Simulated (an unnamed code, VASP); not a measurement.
SiC: VASP beside the unnamed code

```
C Si
1.0
     3.16200    0.00000    0.00000
    -1.58100    2.73837    0.00000
     0.00000    0.00000   28.00000
C Si
1 1
Direct
  0.33333 0.66667 0.50255
  0.66667 0.33333 0.49745
```

Alike in both runs: task single point; functional r2SCAN; k mesh 9 × 9 × 1; occupations gaussian, width 0.02 eV; no spin polarisation.

|  | VASP | unnamed code |
| --- | --- | --- |
| version | VASP 6.6.1 | unnamed code |
| potentials or method | VASP PAW PBE potentials, release 64 (C, Si), cutoff 580 eV | scalar-relativistic, plane waves, PAW |
| valence electrons in the cell | 8 | 8 |

|  | VASP | unnamed code | unnamed code less VASP |
| --- | --- | --- | --- |
| gap on the k mesh at the Fermi level (eV) | 2.48 | 2.50 | +0.013 |
| least direct gap on the mesh (eV) | 2.48 | 2.50 | +0.013 |
| rms of the force components (eV/Å) | 0.534 | 0.530 | -0.0035 |

VASP's potentials were made for PBE, not for r2SCAN. Atom by atom the forces differ by 0.003 eV/Å (rms over components). With one functional, cell and mesh, what is left measures potentials, basis and numerics.

Time and hardware:

|  | VASP | unnamed code |
| --- | --- | --- |
| wall time | not given | 11 s |
| run on | 1 core | 1 thread |
| processor | Intel Xeon 6975P-C (Granite Rapids) | Arm Neoverse V1 |
| launch command | `mpirun -np 1 vasp_std > vasp.out` | `dft run input.yaml --threads 1 --pin off --max-ram 3072MiB --backend cpu --events-out ev --progress --plain --runs-dir out` |

Each time is that of a single run on a shared host, so it is rough. A time includes anything else that the run computed. The unnamed code was a development build. These times show the scale of the cost.
